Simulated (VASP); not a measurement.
A run of VASP 6.6.1:

POSCAR

```
CdTe
1.0
    0.0000000000      3.2678590959      3.2678590959
    3.2678590959      0.0000000000      3.2678590959
    3.2678590959      3.2678590959      0.0000000000
Te Cd
1 1
Direct
    0.7500000000      0.7500000000      0.7500000000
    0.0000000000      0.0000000000      0.0000000000
```

File INCAR.step1:

```
PREC     = Accurate       # precision mode
ENCUT    = 520            # plane-wave cutoff, eV
EDIFF    = 1E-5           # SCF threshold, eV
ISMEAR   = -1             # smearing method
SIGMA    = 0.05           # smearing width, eV
LREAL    = F              # projectors in reciprocal space
LASPH    = T              # aspherical terms in the spheres
NELM     = 80             # most SCF steps
ALGO     = Normal         # electronic algorithm
ISIF     = 2              # what is computed and relaxed
LWAVE    = T              # write WAVECAR
LCHARG   = F              # write CHGCAR
NBANDS   = 16             # bands
GGA      = PE             # functional
```

File INCAR.step2:

```
PREC     = Accurate       # precision mode
ENCUT    = 520            # plane-wave cutoff, eV
EDIFF    = 1E-6           # SCF threshold, eV
ISMEAR   = -1             # smearing method
SIGMA    = 0.05           # smearing width, eV
LREAL    = F              # projectors in reciprocal space
LASPH    = T              # aspherical terms in the spheres
NELM     = 80             # most SCF steps
ALGO     = Normal         # electronic algorithm
ISIF     = 2              # what is computed and relaxed
LWAVE    = F              # write WAVECAR
LCHARG   = F              # write CHGCAR
GGA      = B5             # functional
LHFCALC  = T              # exact exchange
AEXX     = 0.2            # exact-exchange fraction
AGGAX    = 0.72         
AGGAC    = 0.81         
ALDAC    = 0.19         
PRECFOCK = Normal       
NBANDS   = 16             # bands
ISTART   = 1
```

The input KPOINTS:

```
Automatic mesh
0
Gamma
  4 4 4
```

Potentials or basis: VASP PAW PBE potentials, release 64 (Te, Cd).

The run is started by

```bash
$ cat potpaw_PBE.64/Te/POTCAR potpaw_PBE.64/Cd/POTCAR > POTCAR
$ cp INCAR.step1 INCAR
$ mpirun -np 1 vasp_std > vasp.out
$ cp INCAR.step2 INCAR
$ mpirun -np 1 vasp_std > vasp.out
```

Hardware: 1 thread of Intel(R) Xeon(R) Platinum 8488C (Sapphire Rapids), on a shared host.

Q: How long does it take, and how much memory?

A: Run time: 7.5 min on 1 thread of Intel(R) Xeon(R) Platinum 8488C (Sapphire Rapids), with other jobs on the host, peak memory 0.22 GiB. Counts: k points 8.
